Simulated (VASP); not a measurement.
# In2SeS (an interface model) (v_r2.s) in VASP: single point with PBEsol+D3(BJ)

Aim: the single point of In2SeS (an interface model) (v_r2.s) with PBEsol+D3(BJ).

All numbers are computed with VASP 6.6.1; they aren't measurements. Logs are shortened: lines on timing, memory, paths and dates and some standing lists are left out, and cuts for length are marked.

## Step 1: The cell of the first run

The cell holds layers of an interface, 8 atoms: a = 3.877 Å, b = 3.877 Å, c = 28.760 Å, α = 90.00°, β = 90.00°, γ = 120.00°.

## Step 2: Single point, PBEsol+D3(BJ)

INCAR

```
SYSTEM = In2SeS
  ALGO = Normal
  DIPOL = 0.5 0.5 0.501
  EDIFF = 1E-6
  ENCUT = 400
  GGA = PS
  GGA_COMPAT = .FALSE.
  IDIPOL = 3
  ISIF = 2
  ISMEAR = 0
  IVDW = 12
  LASPH = .TRUE.
  LCHARG = .FALSE.
  LDIPOL = .TRUE.
  LREAL = .FALSE.
  LWAVE = .FALSE.
  NBANDS = 48
  NELM = 120
  NELMDL = -8
  PREC = Accurate
  SIGMA = 0.04
```

KPOINTS

```
k-points
0
G
  12 12 1
  0 0 0
```

POSCAR

```
In2SeS
1.0
    3.8774095429      0.0000000000      0.0000000000
   -1.9387047714      3.3579351650      0.0000000000
    0.0000000000      0.0000000000     28.7600000000
Se In S
2 4 2
Direct
    0.6666666667      0.3333333333      0.2550327863
    0.6666666667      0.3333333333      0.4438237177
    0.3333333333      0.6666666667      0.3016625095
    0.3333333333      0.6666666667      0.3972059210
    0.3333333333      0.6666666667      0.6053041337
    0.3333333333      0.6666666667      0.7013685383
    0.6666666667      0.3333333333      0.5650130184
    0.6666666667      0.3333333333      0.7417159398
```

Potentials or basis: VASP PAW PBE potentials, release 64 (Se, In_d, S).

Command:

```console
$ cat potpaw_PBE.64/Se/POTCAR potpaw_PBE.64/In_d/POTCAR potpaw_PBE.64/S/POTCAR > POTCAR
$ mpirun -np 1 vasp_std > vasp.out
```

OUTCAR:

```text
SYSTEM = In2SeS
   EDIFF = 1E-6
   ENCUT = 400
   GGA = PS
   ISIF = 2
   ISMEAR = 0
   IVDW = 12
   LASPH = .TRUE.
   LREAL = .FALSE.
   NELM = 120
   NELMDL = -8
   PREC = Accurate
 IVDW          = 12

 ion  position               nearest neighbor table
   1  0.667  0.333  0.255-   3 2.61   3 2.61   3 2.61
   2  0.667  0.333  0.444-   4 2.61   4 2.61   4 2.61
   3  0.333  0.667  0.302-   1 2.61   1 2.61   1 2.61   4 2.75
   4  0.333  0.667  0.397-   2 2.61   2 2.61   2 2.61   3 2.75
   5  0.333  0.667  0.605-   7 2.52   7 2.52   7 2.52   6 2.76
   6  0.333  0.667  0.701-   8 2.52   8 2.52   8 2.52   5 2.76
   7  0.667  0.333  0.565-   5 2.52   5 2.52   5 2.52
   8  0.667  0.333  0.742-   6 2.52   6 2.52   6 2.52

  LATTYP: Found a hexagonal cell.
 ALAT       =     3.8774095429
 C/A-ratio  =     7.4173232623

  Lattice vectors:

 A1 = (   3.8774095429,   0.0000000000,   0.0000000000)
 A2 = (  -1.9387047714,   3.3579351650,   0.0000000000)
 A3 = (   0.0000000000,   0.0000000000,  28.7600000000)

Analysis of symmetry for initial positions (statically):
=====================================================================
 Subroutine PRICEL returns:
 Original cell was already a primitive cell.

 Routine SETGRP: Setting up the symmetry group for a
 hexagonal supercell.

 Subroutine GETGRP returns: Found  6 space group operations
 (whereof  6 operations were pure point group operations)
 out of a pool of 24 trial point group operations.

The static configuration has the point symmetry C_3v.

Analysis of symmetry for dynamics (positions and initial velocities):
=====================================================================
 Subroutine PRICEL returns:
 Original cell was already a primitive cell.

 Routine SETGRP: Setting up the symmetry group for a
 hexagonal supercell.

 Subroutine GETGRP returns: Found  6 space group operations
 (whereof  6 operations were pure point group operations)
 out of a pool of 24 trial point group operations.

The dynamic configuration has the point symmetry C_3v.

 Subroutine INISYM returns: Found  6 space group operations
 (whereof  6 operations are pure point group operations),
 and found     1 'primitive' translations

----------------------------------------------------------------------------------------

                                     Primitive cell

  volume of cell :     374.4578

  direct lattice vectors                    reciprocal lattice vectors
     3.877409543  0.000000000  0.000000000     0.257904147  0.148901029  0.000000000
    -1.938704771  3.357935165  0.000000000     0.000000000  0.297802057  0.000000000
     0.000000000  0.000000000 28.760000000     0.000000000  0.000000000  0.034770515

  length of vectors
     3.877409543  3.877409543 28.760000000     0.297802057  0.297802057  0.034770515

  position of ions in fractional coordinates (direct lattice)
     0.666666667  0.333333333  0.255032786
     0.666666667  0.333333333  0.443823718
     0.333333333  0.666666667  0.301662509
     0.333333333  0.666666667  0.397205921
     0.333333333  0.666666667  0.605304134
     0.333333333  0.666666667  0.701368538
     0.666666667  0.333333333  0.565013018
     0.666666667  0.333333333  0.741715940

  ion indices of the primitive-cell ions
   primitive index   ion index
                 1           1
                 2           2
                 3           3
                 4           4
                 5           5
                 6           6
                 7           7
                 8           8

----------------------------------------------------------------------------------------

 KPOINTS: k-points

Automatic generation of k-mesh.
 Grid dimensions read from file:
 generate k-points for:   12   12    1

 Generating k-lattice:

  Cartesian coordinates                     Fractional coordinates (reciprocal lattice)
     0.021492012  0.012408419  0.000000000     0.083333333  0.000000000  0.000000000
     0.000000000  0.024816838  0.000000000     0.000000000  0.083333333  0.000000000
     0.000000000  0.000000000  0.034770515     0.000000000  0.000000000  1.000000000

  Length of vectors
     0.024816838  0.024816838  0.034770515

  Shift w.r.t. Gamma in fractional coordinates (k-lattice)
     0.000000000  0.000000000  0.000000000

 Subroutine IBZKPT returns following result:
 ===========================================

 Found     19 irreducible k-points:

 Following reciprocal coordinates:
            Coordinates               Weight
  0.000000  0.000000  0.000000      1.000000
  0.083333 -0.000000  0.000000      6.000000
  0.166667 -0.000000  0.000000      6.000000
  0.250000 -0.000000  0.000000      6.000000
  0.333333  0.000000  0.000000      6.000000
  0.416667  0.000000  0.000000      6.000000
[... 11 lines left out ...]
  0.333333  0.250000  0.000000     12.000000
  0.333333  0.333333  0.000000      2.000000
   k-points           NKPTS =     19   k-points in BZ     NKDIM =     19   number of bands    NBANDS=     48
   number of dos      NEDOS =    301   number of ions     NIONS =      8
   total plane-waves  NPLWV = 150528
   dimension x,y,z NGX =    28 NGY =   28 NGZ =  192
   dimension x,y,z NGXF=    56 NGYF=   56 NGZF=  384
   ions per type =               2   4   2
   NGX,Y,Z   is equivalent  to a cutoff of  12.01, 12.01, 11.10 a.u.
   NGXF,Y,Z  is equivalent  to a cutoff of  24.01, 24.01, 22.20 a.u.
 SYSTEM =  In2SeS
   PREC   = accura    normal or accurate (medium, high low for compatibility)
   ISTART =      0    job   : 0-new  1-cont  2-samecut
   ICHARG =      2    charge: 1-file 2-atom 10-const
   ISPIN  =      1    spin polarized calculation?
   LNONCOLLINEAR =      F non collinear calculations
   LSORBIT =      F    spin-orbit coupling
   LASPH  =      T    aspherical Exc in radial PAW
   ENCUT  =  400.0 eV  29.40 Ry    5.42 a.u.   6.32  6.32 46.90*2*pi/ulx,y,z
   NELM   =    120;   NELMIN=  2; NELMDL= -8     # of ELM steps
   EDIFF  = 0.1E-05   stopping-criterion for ELM
   LREAL  =      F    real-space projection
   EDIFFG = 0.1E-04   stopping-criterion for IOM
   NSW    =      0    number of steps for IOM
   IBRION =     -1    ionic relax: 0-MD 1-quasi-New 2-CG
   NFREE  =      0    steps in history (QN), initial steepest desc. (CG)
   ISIF   =      2    stress and relaxation
   ISYM   =      2    0-nonsym 1-usesym 2-fastsym
   POTIM  = 0.5000    time-step for ionic-motion
   TEBEG  =    0.0;   TEEND  =   0.0 temperature during run
   PSTRESS=    0.0 pullay stress
   NELECT =      76.0000    total number of electrons
   NUPDOWN=      -1.0000    fix difference up-down
   EMIN   =  10.00;   EMAX   =-10.00  energy-range for DOS
   EFERMI =   0.00;   METHOD = LEGACY
   ISMEAR =     0;   SIGMA  =   0.04  broadening in eV -4-tet -1-fermi 0-gaus
   EFERMI_NEDOS =   21; number of points for ismear=-14 and -15
   IALGO  =     38    algorithm
   IMIX   =      4    mixing-type and parameters
     AMIX     =   0.40;   BMIX     =  1.00
     AMIX_MAG =   1.60;   BMIX_MAG =  1.00
  volume/ion in A,a.u.               =      46.81       315.87
  Fermi-wavevector in a.u.,A,eV,Ry     =   0.962081  1.818070 12.593556  0.925600
  Thomas-Fermi vector in A             =   2.091509
   LORBIT       =      0    0 simple, 1 ext, 2 COOP (PROOUT), +10 PAW based schemes
   GGA     = PS    functional components
   LHFCALC =     F    Hartree Fock is set to
   AEXX    =    0.0000 exact exchange contribution
   IVDW    =    12    specifies the selected vdW correction
   LEPSILON=     F    determine dielectric tensor
   LRPA    =     F    only Hartree local field effects (RPA)
 non-spin polarized calculation
 Gauss-broadening in eV      SIGMA  =   0.04
  energy-cutoff  :      400.00
  volume of cell :      374.46
 maximum number of plane-waves:      6861
 NGX is ok and might be reduce to    28
   NGX = 13   NGY = 13   NGZ = 93

 dipolmoment           0.000000      0.000000      0.000029 electrons x Angstroem

 number of electron      75.9999996 magnetization

 dipolmoment           0.000000      0.000000     -0.001890 electrons x Angstroem

 Free energy of the ion-electron system (eV)
  ---------------------------------------------------
  ext. energy  EPLUGINS =         0.00000000
  ---------------------------------------------------
  free energy    TOTEN  =       -32.26562962 eV

  energy without entropy =      -32.26562962  energy(sigma->0) =      -32.26562962

 E-fermi :  -0.0244     XC(G=0):  -5.7178

 val. band max:       -0.2044321855   @ k =   0.0833   0.0833   0.0000
 cond. band min:       1.1004213201   @ k =   0.0000   0.0000   0.0000
 fundamental gap:      1.3048535056
 Fermi energy:        -0.0243729390

 k-point     1 :       0.0000    0.0000    0.0000
  band No.  band energies     occupation
      1     -14.5924      2.00000
      2     -14.3713      2.00000
      3     -14.3713      2.00000
      4     -14.2843      2.00000
      5     -14.2843      2.00000
      6     -14.2505      2.00000
[... 40 lines left out ...]
     47       5.3182      0.00000
     48       5.4889      0.00000

 k-point     2 :       0.0833   -0.0000    0.0000
  band No.  band energies     occupation
      1     -14.5942      2.00000
      2     -14.4004      2.00000
      3     -14.3684      2.00000
      4     -14.3356      2.00000
      5     -14.2776      2.00000
      6     -14.2527      2.00000
[... 40 lines left out ...]
     47       5.3896      0.00000
     48       5.5583      0.00000

 k-point     3 :       0.1667   -0.0000    0.0000
  band No.  band energies     occupation
      1     -14.6089      2.00000
      2     -14.4571      2.00000
      3     -14.4300      2.00000
      4     -14.3623      2.00000
      5     -14.2607      2.00000
      6     -14.2593      2.00000
[... 805 lines left out ...]
     47       5.6045      0.00000
     48       6.1542      0.00000

 k-point    19 :       0.3333    0.3333    0.0000
  band No.  band energies     occupation
      1     -14.7633      2.00000
      2     -14.6683      2.00000
      3     -14.4826      2.00000
      4     -14.4337      2.00000
      5     -14.3890      2.00000
      6     -14.3247      2.00000
[... 40 lines left out ...]
     47       5.9727      0.00000
     48       6.4527      0.00000

------------------------ aborting loop because EDIFF is reached ----------------------------------------

 vacuum level on the upper side and lower side of the slab       (xc-potential included)        -0.173        -0.129

 Edisp (eV)   -1.87089

 E8    (eV) :    -1.2793

  FORCE on cell =-STRESS in cart. coord.  units (eV):
  Direction    XX          YY          ZZ          XY          YZ          ZX
  --------------------------------------------------------------------------------------
  -------------------------------------------------------------------------------------
  Total      -0.18957    -0.18957    -0.02479    -0.00000     0.00000     0.00000
  in kB      -0.81111    -0.81111    -0.10605    -0.00000     0.00000     0.00000
  external pressure =       -0.58 kB  Pullay stress =        0.00 kB

 VOLUME and BASIS-vectors are now :
 -----------------------------------------------------------------------------
  energy-cutoff  :      400.00
  volume of cell :      374.46
      direct lattice vectors                 reciprocal lattice vectors
     3.877409543  0.000000000  0.000000000     0.257904147  0.148901029  0.000000000
    -1.938704771  3.357935165  0.000000000     0.000000000  0.297802057  0.000000000
     0.000000000  0.000000000 28.760000000     0.000000000  0.000000000  0.034770515

 POSITION                                       TOTAL-FORCE (eV/Angst)
 -----------------------------------------------------------------------------------
      1.93870      1.11931      7.33474         0.000000      0.000000     -0.020894
      1.93870      1.11931     12.76437        -0.000000      0.000000      0.018904
     -0.00000      2.23862      8.67581        -0.000000      0.000000      0.019980
     -0.00000      2.23862     11.42364         0.000000      0.000000     -0.018864
     -0.00000      2.23862     17.40855        -0.000000     -0.000000      0.008049
     -0.00000      2.23862     20.17136        -0.000000      0.000000     -0.015086
      1.93870      1.11931     16.24977        -0.000000     -0.000000     -0.004648
      1.93870      1.11931     21.33175         0.000000     -0.000000      0.012560
 -----------------------------------------------------------------------------------
    total drift:                                0.000000     -0.000000     -0.000459

  FREE ENERGIE OF THE ION-ELECTRON SYSTEM (eV)
  ---------------------------------------------------
  free  energy   TOTEN  =       -34.1365206935 eV

  energy  without entropy=      -34.1365206935  energy(sigma->0) =      -34.13652069

 vacuum level on the upper side and lower side of the slab         5.569         5.615
```

Wall time 11 min (1 thread of Intel Xeon 6975P-C, shared host); peak memory 0.5 GiB.

What came out:

- Free energy: -34.1365 eV
- Largest force: 0.021 eV/Å
- Band gap on the k mesh: 1.30 eV, indirect (least direct gap 1.38 eV)
- Dispersion energy per atom: -0.234 eV

Forces in eV/Å, atoms in the order of the input:
```
Se   0.000  0.000 -0.021
Se   0.000  0.000  0.019
In   0.000  0.000  0.020
In   0.000  0.000 -0.019
In   0.000  0.000  0.008
In   0.000  0.000 -0.015
S    0.000  0.000 -0.005
S    0.000  0.000  0.013
```

Levels at points of the mesh, in eV from the valence-band top:
```csv
k point,band 34,band 35,band 36,band 37,band 38,band 39,band 40,band 41,band 42,band 43
"(0.00, 0.00, 0.00)",-0.28,-0.28,-0.19,-0.19,-0.07,1.30,2.05,2.65,3.17,5.02
"(0.50, 0.00, 0.00)",-1.66,-1.46,-1.34,-1.27,-1.07,1.86,2.19,2.29,2.50,3.85
```

Caveat: the PAW data sets were made with another functional, which shifts forces and pressure a little; spin-orbit coupling is left out, which moves the levels of the heavy elements.
